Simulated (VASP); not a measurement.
Wanted: the native input for a VASP 6.6.1 run.

- Task: relaxation of cell and atoms
- Functional: PBEsol
- Potentials or basis: VASP PAW PBE potentials, release 64 (Li_sv)
- Cutoff: 750 eV
- k mesh: 8 × 8 × 8
- Occupations: methfessel-paxton, width 0.05 eV
- Spin: no spin polarisation
- Dipole correction: no
- Further INCAR settings: ALGO = Normal; EDIFF = 1e-07; IBRION = 2; EDIFFG = -0.01; NSW = 80; ISIF = 3

The structure of Li lies in POSCAR:

```
Li
1.0
    2.7446598330      0.0000000000      0.0000000000
    0.0000000000      2.7446598330      0.0000000000
    0.0000000000      0.0000000000      2.7446598330
Li
1
Direct
    0.0000000000      0.0000000000      0.0000000000
```

This isn't the form of Li at room conditions, which is bcc.

One way to write it, as run:

INCAR

```
SYSTEM = Li
PREC = Accurate
ENCUT = 750
EDIFF = 1E-7
ISMEAR = 1
SIGMA = 0.05
LREAL = .FALSE.
LASPH = .TRUE.
NELM = 120
ALGO = Normal
ISIF = 3
LWAVE = .FALSE.
LCHARG = .FALSE.
GGA = PS
IBRION = 2
NSW = 80
EDIFFG = -0.01
GGA_COMPAT = .FALSE.
NELMIN = 4
```

KPOINTS

```
Automatic mesh
0
G
  8 8 8
  0 0 0
```

Potentials or basis: VASP PAW PBE potentials, release 64 (Li_sv).

Command:

```bash
$ cat potpaw_PBE.64/Li_sv/POTCAR > POTCAR
$ mpirun -np 1 vasp_std > vasp.out
```

It gave:

```
Relaxed volume                        : 20.47 Å³/atom
Relaxed cell                          : a = 2.736 Å, b = 2.736 Å, c = 2.736 Å, α = 90.00°, β = 90.00°, γ = 90.00°
Space group after relaxing (to 0.1 Å) : Pm-3m (No. 221)
Energy gained by relaxing             : 0.1 meV/atom
Ionic steps                           : 3
Pressure after relaxing               : 0.0 GPa
Band gap on the k mesh                : zero (an odd number of electrons rules out a gap without spin polarisation)
```

Caveat: the PAW data sets were made with another functional, which shifts forces and pressure a little.

Run time: 10 s on 1 thread of Intel(R) Xeon(R) Processor (Emerald Rapids) (shared host), peak memory 0.14 GiB.
